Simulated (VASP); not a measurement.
# SiNi (Pnma) in VASP: notebook

The runs below take SiNi through single point, with PBE, LDA, PBEsol.

Program: VASP 6.6.1. These are calculated values, not measurements. Logs are shortened: lines on timing, memory, paths and dates and some standing lists are left out, and cuts for length are marked.

## Step 1: The cell of the first run

The structure is orthorhombic, space group Pnma (No. 62). The conventional cell has a = 5.138 Å, b = 3.397 Å, c = 5.599 Å, α = 90.00°, β = 90.00°, γ = 90.00°. Within 3.0 Å of Si (site symmetry m) lie 6 Ni at 2.29 to 2.41 Å and 2 Si at 2.68 Å. Within 3.0 Å of Ni (site symmetry m) lie 6 Si at 2.29 to 2.41 Å and 4 Ni at 2.66 to 2.71 Å.

## Step 2: Single point, PBE

Input file INCAR:

```
SYSTEM = SiNi
ALGO = Normal ; EDIFF = 1E-6
ENCUT = 600 ; GGA = PE
GGA_COMPAT = .False. ; ISIF = 2
ISMEAR = 1 ; LASPH = .True.
LCHARG = .False. ; LREAL = .False.
LWAVE = .False. ; NBANDS = 70
NELM = 120 ; PREC = Accurate
SIGMA = 0.1
```

Input file KPOINTS:

```
k-points
0
Gamma
  4 4 4
  0 0 0
```

Input file POSCAR:

```
SiNi
1.0
    0.0000000000      3.3970617449      5.5985038578
    5.1384089436      0.0000000000      5.5985038578
    5.1384089436      3.3970617449      0.0000000000
Si Ni
8 8
Direct
    0.2574661397      0.3283717863      0.4925338603
    0.7574661397      0.8283717863      0.9925338603
    0.2425338603      0.1716282137      0.0074661397
    0.7425338603      0.6716282137      0.5074661397
    0.1716282137      0.7425338603      0.5783717863
    0.6716282137      0.2425338603      0.0783717863
    0.3283717863      0.7574661397      0.9216282137
    0.8283717863      0.2574661397      0.4216282137
    0.2150833354      0.4734900666      0.0349166646
    0.7150833354      0.9734900666      0.5349166646
    0.2849166646      0.0265099334      0.4650833354
    0.7849166646      0.5265099334      0.9650833354
    0.0265099334      0.7849166646      0.2234900666
    0.5265099334      0.2849166646      0.7234900666
    0.4734900666      0.7150833354      0.2765099334
    0.9734900666      0.2150833354      0.7765099334
```

Potentials or basis: VASP PAW PBE potentials, release 64 (Si, Ni).

Started as:

```
> cat potpaw_PBE.64/Si/POTCAR potpaw_PBE.64/Ni/POTCAR > POTCAR
> mpirun -np 1 vasp_std > vasp.out
```

OUTCAR:

```text
SYSTEM = SiNi
   EDIFF = 1E-6
   ENCUT = 600
   GGA = PE
   ISIF = 2
   ISMEAR = 1
   LASPH = .True.
   LREAL = .False.
   NELM = 120
   PREC = Accurate

 ion  position               nearest neighbor table
   1  0.257  0.328  0.493-  11 2.29  13 2.33  14 2.33  16 2.39   9 2.41  10 2.41   3 2.68   4 2.68

   2  0.757  0.828  0.993-  12 2.29  13 2.33  14 2.33  15 2.39   9 2.41  10 2.41   3 2.68   4 2.68

   3  0.243  0.172  0.007-   9 2.29  15 2.33  16 2.33  14 2.39  12 2.41  11 2.41   1 2.68   2 2.68
[... 13 lines left out ...]
  10  0.715  0.973  0.535-   4 2.29   5 2.33   6 2.33   8 2.39   2 2.41   1 2.41  13 2.66  14 2.66
                            11 2.71  12 2.71
  11  0.285  0.027  0.465-   1 2.29   7 2.33   8 2.33   5 2.39   4 2.41   3 2.41  15 2.66  16 2.66
                             9 2.71  10 2.71
  12  0.785  0.527  0.965-   2 2.29   7 2.33   8 2.33   6 2.39   4 2.41   3 2.41  15 2.66  16 2.66
                             9 2.71  10 2.71
  13  0.027  0.785  0.223-   7 2.29   1 2.33   2 2.33   4 2.39   5 2.41   6 2.41   9 2.66  10 2.66
                            15 2.71  16 2.71
  14  0.527  0.285  0.723-   8 2.29   1 2.33   2 2.33   3 2.39   5 2.41   6 2.41   9 2.66  10 2.66
                            15 2.71  16 2.71
  15  0.473  0.715  0.277-   5 2.29   3 2.33   4 2.33   2 2.39   7 2.41   8 2.41  11 2.66  12 2.66
                            13 2.71  14 2.71
  16  0.973  0.215  0.777-   6 2.29   3 2.33   4 2.33   1 2.39   7 2.41   8 2.41  11 2.66  12 2.66
                            13 2.71  14 2.71

  LATTYP: Found a face centered orthorhombic cell.
 ALAT       =     6.7941234898
 B/A-ratio  =     1.5126039294
 C/A-ratio  =     1.6480430084

  Lattice vectors:

 A1 = (   5.1384089436,   0.0000000000,  -5.5985038578)
 A2 = (   0.0000000000,   3.3970617449,  -5.5985038578)
 A3 = (   5.1384089436,   3.3970617449,   0.0000000000)

Analysis of symmetry for initial positions (statically):
=====================================================================
 Subroutine PRICEL returns following result:

  LATTYP: Found a simple orthorhombic cell.
 ALAT       =     3.3970617449
 B/A-ratio  =     1.5126039294
 C/A-ratio  =     1.6480430084

  Lattice vectors:

 A1 = (  -0.0000000000,  -3.3970617449,  -0.0000000000)
 A2 = (   5.1384089436,   0.0000000000,  -0.0000000000)
 A3 = (   0.0000000000,   0.0000000000,   5.5985038578)

   2 primitive cells build up your supercell.

 Routine SETGRP: Setting up the symmetry group for a
 face centered orthorhombic supercell.

 Subroutine GETGRP returns: Found  8 space group operations
 (whereof  2 operations were pure point group operations)
 out of a pool of  8 trial point group operations.

The static configuration has the point symmetry S_2 .
 The point group associated with its full space group is D_2h.

Analysis of symmetry for dynamics (positions and initial velocities):
=====================================================================
 Subroutine PRICEL returns following result:

  LATTYP: Found a simple orthorhombic cell.
 ALAT       =     3.3970617449
 B/A-ratio  =     1.5126039294
 C/A-ratio  =     1.6480430084

  Lattice vectors:

 A1 = (  -0.0000000000,  -3.3970617449,  -0.0000000000)
 A2 = (   5.1384089436,   0.0000000000,  -0.0000000000)
 A3 = (   0.0000000000,   0.0000000000,   5.5985038578)

   2 primitive cells build up your supercell.

 Routine SETGRP: Setting up the symmetry group for a
 face centered orthorhombic supercell.

 Subroutine GETGRP returns: Found  8 space group operations
 (whereof  2 operations were pure point group operations)
 out of a pool of  8 trial point group operations.

The dynamic configuration has the point symmetry S_2 .
 The point group associated with its full space group is D_2h.

 Subroutine INISYM returns: Found  8 space group operations
 (whereof  2 operations are pure point group operations),
 and found     2 'primitive' translations

----------------------------------------------------------------------------------------

                                     Primitive cell

  volume of cell :      97.7246

  direct lattice vectors                    reciprocal lattice vectors
    -0.000000000 -3.397061745 -0.000000000     0.000000000 -0.294372041  0.000000000
     5.138408944  0.000000000 -0.000000000     0.194612770 -0.000000000 -0.000000000
     0.000000000  0.000000000  5.598503858     0.000000000 -0.000000000  0.178619150

  length of vectors
     3.397061745  5.138408944  5.598503858     0.294372041  0.194612770  0.178619150

  position of ions in fractional coordinates (direct lattice)
     0.250000000  0.820905647  0.585837926
     0.750000000  0.179094353  0.414162074
     0.250000000  0.320905647  0.914162074
     0.750000000  0.679094353  0.085837926
     0.750000000  0.508406731  0.688573402
     0.250000000  0.491593269  0.311426598
     0.750000000  0.008406731  0.811426598
     0.250000000  0.991593269  0.188573402

  ion indices of the primitive-cell ions
   primitive index   ion index
                 1           1
                 2           3
                 3           5
                 4           8
                 5           9
                 6          11
                 7          14
                 8          16

----------------------------------------------------------------------------------------

 KPOINTS: k-points

Automatic generation of k-mesh.
 Grid dimensions read from file:
 generate k-points for:    4    4    4

 Generating k-lattice:

  Cartesian coordinates                     Fractional coordinates (reciprocal lattice)
    -0.024326596  0.036796505  0.022327394     0.250000000  0.000000000 -0.000000000
     0.024326596 -0.036796505  0.022327394     0.000000000  0.250000000  0.000000000
     0.024326596  0.036796505 -0.022327394    -0.000000000  0.000000000  0.250000000

  Length of vectors
     0.049439646  0.049439646  0.049439646

  Shift w.r.t. Gamma in fractional coordinates (k-lattice)
     0.000000000  0.000000000  0.000000000

 Subroutine IBZKPT returns following result:
 ===========================================

 Found     18 irreducible k-points:

 Following reciprocal coordinates:
            Coordinates               Weight
  0.000000  0.000000  0.000000      1.000000
  0.250000 -0.000000  0.000000      8.000000
  0.500000 -0.000000  0.000000      4.000000
  0.250000  0.250000  0.000000      2.000000
  0.500000  0.250000 -0.000000      8.000000
 -0.250000  0.250000  0.000000      4.000000
[... 10 lines left out ...]
 -0.250000  0.250000  0.500000      2.000000
  0.000000  0.500000  0.500000      1.000000
   k-points           NKPTS =     18   k-points in BZ     NKDIM =     18   number of bands    NBANDS=     70
   number of dos      NEDOS =    301   number of ions     NIONS =     16
   total plane-waves  NPLWV = 172800
   dimension x,y,z NGX =    54 NGY =   64 NGZ =   50
   dimension x,y,z NGXF=   108 NGYF=  128 NGZF=  100
   ions per type =               8   8
   NGX,Y,Z   is equivalent  to a cutoff of  13.71, 14.00, 13.49 a.u.
   NGXF,Y,Z  is equivalent  to a cutoff of  27.42, 28.00, 26.99 a.u.
 SYSTEM =  SiNi
   PREC   = accura    normal or accurate (medium, high low for compatibility)
   ISTART =      0    job   : 0-new  1-cont  2-samecut
   ICHARG =      2    charge: 1-file 2-atom 10-const
   ISPIN  =      1    spin polarized calculation?
   LNONCOLLINEAR =      F non collinear calculations
   LSORBIT =      F    spin-orbit coupling
   LASPH  =      T    aspherical Exc in radial PAW
   ENCUT  =  600.0 eV  44.10 Ry    6.64 a.u.  13.08 15.18 12.30*2*pi/ulx,y,z
   NELM   =    120;   NELMIN=  2; NELMDL= -5     # of ELM steps
   EDIFF  = 0.1E-05   stopping-criterion for ELM
   LREAL  =      F    real-space projection
[... 7 lines left out ...]
   TEBEG  =    0.0;   TEEND  =   0.0 temperature during run
   PSTRESS=    0.0 pullay stress
   NELECT =     112.0000    total number of electrons
   NUPDOWN=      -1.0000    fix difference up-down
   EMIN   =  10.00;   EMAX   =-10.00  energy-range for DOS
   EFERMI =   0.00;   METHOD = LEGACY
   ISMEAR =     1;   SIGMA  =   0.10  broadening in eV -4-tet -1-fermi 0-gaus
   EFERMI_NEDOS =   21; number of points for ismear=-14 and -15
   IALGO  =     38    algorithm
   IMIX   =      4    mixing-type and parameters
     AMIX     =   0.40;   BMIX     =  1.00
     AMIX_MAG =   1.60;   BMIX_MAG =  1.00
  volume/ion in A,a.u.               =      12.22        82.43
  Fermi-wavevector in a.u.,A,eV,Ry     =   1.359783  2.569617 25.157291  1.849009
  Thomas-Fermi vector in A             =   2.486501
   LORBIT       =      0    0 simple, 1 ext, 2 COOP (PROOUT), +10 PAW based schemes
   GGA     = PE    functional components
   LHFCALC =     F    Hartree Fock is set to
   AEXX    =    0.0000 exact exchange contribution
   IVDW    =     0    specifies the selected vdW correction
   LEPSILON=     F    determine dielectric tensor
   LRPA    =     F    only Hartree local field effects (RPA)
 non-spin polarized calculation
 Methfessel and Paxton  Order N= 1 SIGMA  =   0.10
  energy-cutoff  :      600.00
  volume of cell :      195.45
 maximum number of plane-waves:      6554
 NGX is ok and might be reduce to    54

 number of electron     111.9999998 magnetization

 Free energy of the ion-electron system (eV)
  ---------------------------------------------------
  ext. energy  EPLUGINS =         0.00000000
  ---------------------------------------------------
  free energy    TOTEN  =       -95.18465961 eV

  energy without entropy =      -95.18335030  energy(sigma->0) =      -95.18422317

 E-fermi :  10.3427     XC(G=0): -12.1700

 val. band max:       10.3409274147   @ k =   0.5000  -0.2500   0.2500
 cond. band min:      10.4093985335   @ k =  -0.2500   0.0000   0.2500
 fundamental gap:      0.0684711188
 Fermi energy:        10.3427464782

 k-point     1 :       0.0000    0.0000    0.0000
  band No.  band energies     occupation
      1      -2.6094      2.00000
      2       0.7784      2.00000
      3       1.7268      2.00000
      4       1.7268      2.00000
      5       1.7268      2.00000
      6       1.7268      2.00000
[... 1267 lines left out ...]
     67      14.5595      0.00000
     68      14.5595      0.00000
 [bands above 68 left out]

------------------------ aborting loop because EDIFF is reached ----------------------------------------

  FORCE on cell =-STRESS in cart. coord.  units (eV):
  Direction    XX          YY          ZZ          XY          YZ          ZX
  --------------------------------------------------------------------------------------
  -------------------------------------------------------------------------------------
  Total        0.3651026     -0.7511335      0.2743594      0.0000000      0.0000000      0.0000000
  in kB        2.9928945     -6.1573474      2.2490353      0.0000000      0.0000000      0.0000000
  external PRESSURE =      -0.3051392 kB  Pullay stress =       0.0000000 kB

 VOLUME and BASIS-vectors are now :
 -----------------------------------------------------------------------------
  energy-cutoff  :      600.00
  volume of cell :      195.45
      direct lattice vectors                 reciprocal lattice vectors
     0.000000000  3.397061745  5.598503858    -0.097306385  0.147186021  0.089309575
     5.138408944  0.000000000  5.598503858     0.097306385 -0.147186021  0.089309575
     5.138408944  3.397061745  0.000000000     0.097306385  0.147186021 -0.089309575

 POSITION                                       TOTAL-FORCE (eV/Angst)
 -----------------------------------------------------------------------------------
      4.21815      2.54780      3.27982         0.015723      0.000000      0.004238
      9.35656      5.94486      8.87832         0.015723      0.000000      0.004238
      0.92026      0.84927      2.31869        -0.015723      0.000000     -0.004238
      6.05867      4.24633      7.91719        -0.015723      0.000000     -0.004238
      6.78735      2.54780      5.11794         0.015723      0.000000     -0.004238
      1.64894      2.54780      5.11794         0.015723      0.000000     -0.004238
[... 8 lines left out ...]
      5.09521      2.54780      6.65423        -0.012349      0.000000     -0.002899
      5.09521      5.94486      6.65423        -0.012349      0.000000     -0.002899
 -----------------------------------------------------------------------------------
    total drift:                                0.000000      0.000000      0.000000

  FREE ENERGIE OF THE ION-ELECTRON SYSTEM (eV)
  ---------------------------------------------------
  free  energy   TOTEN  =       -95.1846596096 eV

  energy  without entropy=      -95.1833502998  energy(sigma->0) =      -95.18422317
```

It took 13 min on 1 thread of Oxide Virtual Turin-like, shared host; peak memory 0.51 GiB.

What came out:

```yaml
Free_energy: -95.1847 eV
Pressure: 0.0 GPa
Largest_force: 0.016 eV/Å
Band_gap_on_the_k_mesh: zero (bands 56 and 57 overlap by 0.45 eV)
```

Forces in eV/Å, atoms in the order of the input:
```
Si   0.016  0.000  0.004
Si   0.016  0.000  0.004
Si  -0.016  0.000 -0.004
Si  -0.016  0.000 -0.004
Si   0.016  0.000 -0.004
Si   0.016  0.000 -0.004
Si  -0.016  0.000  0.004
Si  -0.016  0.000  0.004
Ni   0.012  0.000 -0.003
Ni   0.012  0.000 -0.003
Ni  -0.012  0.000  0.003
Ni  -0.012  0.000  0.003
Ni   0.012  0.000  0.003
Ni   0.012  0.000  0.003
Ni  -0.012  0.000 -0.003
Ni  -0.012  0.000 -0.003
```

## Step 3: Single point, LDA

Input file INCAR:

```
SYSTEM = SiNi
PREC     = Accurate       ! precision mode
ENCUT    = 600            ! plane-wave cutoff, eV
EDIFF    = 1E-6           ! SCF threshold, eV
ISMEAR   = 1              ! smearing method
SIGMA    = 0.1            ! smearing width, eV
LREAL    = .False.        ! projectors in reciprocal space
LASPH    = .True.         ! aspherical terms in the spheres
NELM     = 120            ! most SCF steps
ALGO     = Normal         ! electronic algorithm
ISIF     = 2              ! what is computed and relaxed
LWAVE    = .False.        ! write WAVECAR
LCHARG   = .True.         ! write CHGCAR
LELF     = .True.         ! ELF
LVHAR    = .True.       
NBANDS   = 70             ! bands
GGA_COMPAT= .False.
```

Input file KPOINTS:

```
Automatic mesh
0
Gamma
  4 4 4
  0 0 0
```

POSCAR is that of step 2.

Potentials or basis: VASP PAW LDA potentials, release 64 (Si, Ni).

Started as:

```
> cat potpaw_LDA.64/Si/POTCAR potpaw_LDA.64/Ni/POTCAR > POTCAR
> mpirun -np 1 vasp_std > vasp.out
```

Run time: 11 min. Hardware: 1 thread of Oxide Virtual Turin-like, shared host; peak memory 0.41 GiB.

It converged, with:

- Free energy: -109.7647 eV
- Pressure: -10.3 GPa
- Largest force: 0.143 eV/Å
- Band gap on the k mesh: zero (bands 56 and 57 overlap by 0.45 eV)

Forces on the atoms (eV/Å):
```
Si  -0.143  0.000 -0.003
Si  -0.143  0.000 -0.003
Si   0.143  0.000  0.003
Si   0.143  0.000  0.003
Si  -0.143  0.000  0.003
Si  -0.143  0.000  0.003
Si   0.143  0.000 -0.003
Si   0.143  0.000 -0.003
Ni  -0.048  0.000  0.070
Ni  -0.048  0.000  0.070
Ni   0.048  0.000 -0.070
Ni   0.048  0.000 -0.070
Ni  -0.048  0.000 -0.070
Ni  -0.048  0.000 -0.070
Ni   0.048  0.000  0.070
Ni   0.048  0.000  0.070
```

Stress tensor (GPa, compression positive):
```
-10.20   0.00   0.00
  0.00 -10.54   0.00
  0.00   0.00 -10.16
```

Levels at points of the mesh, in eV from the Fermi level:
```
           k point  band 53  band 54  band 55  band 56  band 57  band 58  band 59  band 60
(0.00, 0.00, 0.00)    -1.81    -1.26    -1.17    -0.95     0.62     1.22     2.50     2.50
(0.50, 0.00, 0.00)    -1.07    -1.07    -0.41    -0.41     0.00     0.00     0.61     0.61
(0.50, 0.50, 0.00)    -1.41    -1.41    -0.25    -0.25     0.39     0.39     0.39     0.39
(0.50, 0.00, 0.50)    -0.98    -0.98    -0.65    -0.65     0.78     0.78     1.95     1.95
(0.00, 0.50, 0.50)    -1.72    -1.72     0.15     0.15     0.97     0.97     1.04     1.04
```

Caveat: the cell stands under tension. Spin polarisation is off, so any magnetic state and its effect on volume and gap are missing.

## Step 4: Single point, PBEsol

Input file INCAR:

```
SYSTEM = SiNi
  ALGO = Normal
  EDIFF = 1E-6
  ENCUT = 600
  GGA = PS
  GGA_COMPAT = .FALSE.
  ISIF = 2
  ISMEAR = 1
  LASPH = .TRUE.
  LCHARG = .TRUE.
  LELF = .TRUE.
  LREAL = .FALSE.
  LVHAR = .TRUE.
  LWAVE = .FALSE.
  NBANDS = 70
  NELM = 120
  PREC = Accurate
  SIGMA = 0.1
```

Input file KPOINTS:

```
k-points
0
G
  4 4 4
  0 0 0
```

POSCAR is that of step 3.

Potentials or basis: VASP PAW PBE potentials, release 64 (Si, Ni).

Started as:

```
> cat potpaw_PBE.64/Si/POTCAR potpaw_PBE.64/Ni/POTCAR > POTCAR
> mpirun -np 1 vasp_std > vasp.out
```

It took 10 min on 1 thread of Oxide Virtual Turin-like, shared host; peak memory 0.5 GiB.

The run converged. Its results:

- Free energy: -104.4009 eV
- Pressure: -5.9 GPa
- Largest force: 0.059 eV/Å
- Band gap on the k mesh: zero (bands 56 and 57 overlap by 0.45 eV)

Forces on the atoms (eV/Å):
```
Si  -0.057  0.000  0.017
Si  -0.057  0.000  0.017
Si   0.057  0.000 -0.017
Si   0.057  0.000 -0.017
Si  -0.057  0.000 -0.017
Si  -0.057  0.000 -0.017
Si   0.057  0.000  0.017
Si   0.057  0.000  0.017
Ni  -0.003  0.000  0.008
Ni  -0.003  0.000  0.008
Ni   0.003  0.000 -0.008
Ni   0.003  0.000 -0.008
Ni  -0.003  0.000 -0.008
Ni  -0.003  0.000 -0.008
Ni   0.003  0.000  0.008
Ni   0.003  0.000  0.008
```

Stress tensor (GPa, compression positive):
```
-5.62  0.00  0.00
 0.00 -6.16  0.00
 0.00  0.00 -5.77
```

Levels at points of the mesh, in eV from the Fermi level:
| k point | band 52 | band 53 | band 54 | band 55 | band 56 | band 57 | band 58 | band 59 | band 60 | band 61 |
| --- | --- | --- | --- | --- | --- | --- | --- | --- | --- | --- |
| (0.00, 0.00, 0.00) | -1.91 | -1.81 | -1.28 | -1.16 | -0.94 | 0.62 | 1.24 | 2.50 | 2.50 | 2.50 |
| (0.50, 0.00, 0.00) | -1.22 | -1.06 | -1.06 | -0.40 | -0.40 | -0.01 | -0.01 | 0.62 | 0.62 | 1.53 |
| (0.50, 0.50, 0.00) | -1.71 | -1.41 | -1.41 | -0.25 | -0.25 | 0.40 | 0.40 | 0.40 | 0.40 | 0.80 |
| (0.50, 0.00, 0.50) | -1.43 | -0.99 | -0.99 | -0.63 | -0.63 | 0.78 | 0.78 | 1.95 | 1.95 | 2.21 |
| (0.00, 0.50, 0.50) | -1.85 | -1.71 | -1.71 | 0.15 | 0.15 | 0.96 | 0.96 | 1.04 | 1.04 | 1.23 |

Caveat: the cell stands under tension; the PAW data sets were made with another functional, which shifts forces and pressure a little.

## Step 5: Overview

| level | potentials or basis | gap on the mesh (eV) | pressure (GPa) | largest force (eV/Å) |
| --- | --- | --- | --- | --- |
| PBE | VASP PAW PBE potentials, release 64 (Si, Ni) | none | 0.0 | 0.02 |
| LDA | VASP PAW LDA potentials, release 64 (Si, Ni) | none | -10.3 | 0.14 |
| PBEsol | VASP PAW PBE potentials, release 64 (Si, Ni) | none | -5.9 | 0.06 |

Alike in all rows: task single point; no spin polarisation; cell as given; k mesh 4 × 4 × 4; cutoff (eV) 600; smearing methfessel-paxton 0.1 eV.

Caveats: the cell stands under tension (at least some runs); the PAW data sets were made with another functional, which shifts forces and pressure a little (at least some runs).

Total energies depend on the potentials used, so only differences within one code and one set of settings carry meaning.

The gap in the log of VASP goes by the Fermi energy; the results here count the filled bands.